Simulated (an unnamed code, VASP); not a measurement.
**BeH2 in VASP and in the unnamed code**

File INCAR:

```
SYSTEM = BeH2
ALGO = Normal ; EDIFF = 1E-7
EDIFFG = -0.08 ; ENCUT = 600
GGA = PE ; GGA_COMPAT = .FALSE.
IBRION = 2 ; ISIF = 3
ISMEAR = 0 ; LASPH = .TRUE.
LCHARG = .FALSE. ; LREAL = .FALSE.
LWAVE = .FALSE. ; NELM = 120
NELMIN = 4 ; NSW = 36
PREC = Accurate ; SIGMA = 0.15
```

KPOINTS

```
k-points
0
G
  8 8 8
  0 0 0
```

File POSCAR:

```
BeH2
1.0
   -1.1416143500      1.1416143500      3.9502884800
    1.1416143500     -1.1416143500      3.9502884800
    1.1416143500      1.1416143500     -3.9502884800
Be H
1 2
Direct
    0.0000000000      0.0000000000      0.0000000000
    0.3582315400      0.3582315400      0.0000000000
    0.6417684600      0.6417684600      0.0000000000
```

Input for the unnamed code:

```yaml
crystal:
  lattice:
    - [-1.14161435, 1.14161435, 3.95028848]
    - [1.14161435, -1.14161435, 3.95028848]
    - [1.14161435, 1.14161435, -3.95028848]
  atoms:
    - { symbol: Be, position: [0.0, 0.0, 0.0] }
    - { symbol: H, position: [0.35823154, 0.35823154, 0.0] }
    - { symbol: H, position: [0.64176846, 0.64176846, 0.0] }
basis:
  ecutwfc: 420
kpoints:
  mp_grid: { grid: [8, 8, 8] }
hamiltonian:
  xc: pbe
scf:
  occupations: { method: gaussian, width: 0.15 }
  lower_state_search: "off"
output:
  forces: true
  stress: true
  eigenvalues: true
relax:
  adjacent_minimum: "off"
  f_tol: 0.08
  max_steps: 16
  cell: { stress_tol: 0.8 }
```

Change from the starting cell: species swapped into the BeAu2 type (I4/mmm, No. 139).

Alike in both runs: task relaxation of cell and atoms; functional PBE; k mesh 8 × 8 × 8; occupations gaussian, width 0.15 eV; no spin polarisation.

|  | VASP | unnamed code |
| --- | --- | --- |
| version | VASP 6.6.1 | unnamed code |
| potentials or method | VASP PAW PBE potentials, release 64 (Be, H), cutoff 600 eV | scalar-relativistic, plane waves, PAW |
| valence electrons in the cell | 4 | 4 |

```csv
,VASP,unnamed code,unnamed code less VASP
"gap on the k mesh at the Fermi level, each at its own relaxed structure (eV)",none,none,-
relaxed volume (Å³/atom),5.71,5.89,+0.176
relaxed cell length with the largest relative difference (Å),4.074,4.216,+0.1422
```

A gap of «none» marks a metal or a gap that the smearing closes.

The k mesh is coarse, so the values compare programs but aren't converged. Noted on VASP's run: the volume moved by over 15 %.

Time and hardware:

|  | VASP | unnamed code |
| --- | --- | --- |
| wall time | not given | 3.1 s |
| run on | 1 core | 1 thread |
| processor | Intel Xeon 8259CL | Intel Xeon 6975P-C (Granite Rapids) |
| launch command | `mpirun -np 1 vasp_std > vasp.out` | `dft run input.yaml --threads 1 --pin off --max-ram 2560MiB --backend cpu --events-out ev --progress --plain --runs-dir out` |

Each run was timed once on a shared host, so it is rough. The unnamed code's time covers its whole relaxation, of 6 steps. The unnamed code was a development build. These times show the scale of the cost.
